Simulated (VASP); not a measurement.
Wanted: the native input for a VASP 6.6.1 run.

```yaml
Task: single point
Functional: PBEsol
Potentials_or_basis: VASP PAW PBE potentials, release 64 (Te)
Cutoff: 520 eV
k_mesh: 15 × 15 × 15
Occupations: fermi-dirac, width 0.05 eV
Spin: no spin polarisation
Dipole_correction: no
Further_INCAR_settings: ALGO = Normal; EDIFF = 1e-06; NBANDS = 9
```

The structure of Te lies in POSCAR:

```
Te
1.0
    2.8224721966      0.0000000000      0.0000000000
    0.0000000000      2.8224721966      0.0000000000
    0.0000000000      0.0000000000      2.8224721966
Te
1
Direct
    0.0000000000      0.0000000000      0.0000000000
```

This isn't the form of Te at room conditions, which is trigonal, of chains.

The input as run:

INCAR

```
SYSTEM = Te
ALGO = Normal
EDIFF = 1E-6
ENCUT = 520
GGA = PS
ISIF = 2
ISMEAR = -1
LASPH = .True.
LCHARG = .True.
LELF = .True.
LREAL = .False.
LVHAR = .True.
LWAVE = .False.
NBANDS = 9
NELM = 60
PREC = Accurate
SIGMA = 0.05
```

KPOINTS

```
k-points
0
Gamma
  15 15 15
  0 0 0
```

Potentials or basis: VASP PAW PBE potentials, release 64 (Te).

Run with:

```bash
$ cat potpaw_PBE.64/Te/POTCAR > POTCAR
$ mpirun -np 1 vasp_std > vasp.out
```

Results of the run:

```yaml
Pressure: 40.5 GPa
Band_gap_on_the_k_mesh: zero (bands 3 and 4 overlap by 8.27 eV)
```

Caveat: the cell stands under pressure; the PAW data sets were made with another functional, which shifts forces and pressure a little; spin-orbit coupling is left out, which moves the levels of the heavy elements.

Run time: 10 s on 1 thread of AMD EPYC 9R45 96-Core Processor (Zen 5) (shared host), peak memory 0.12 GiB.
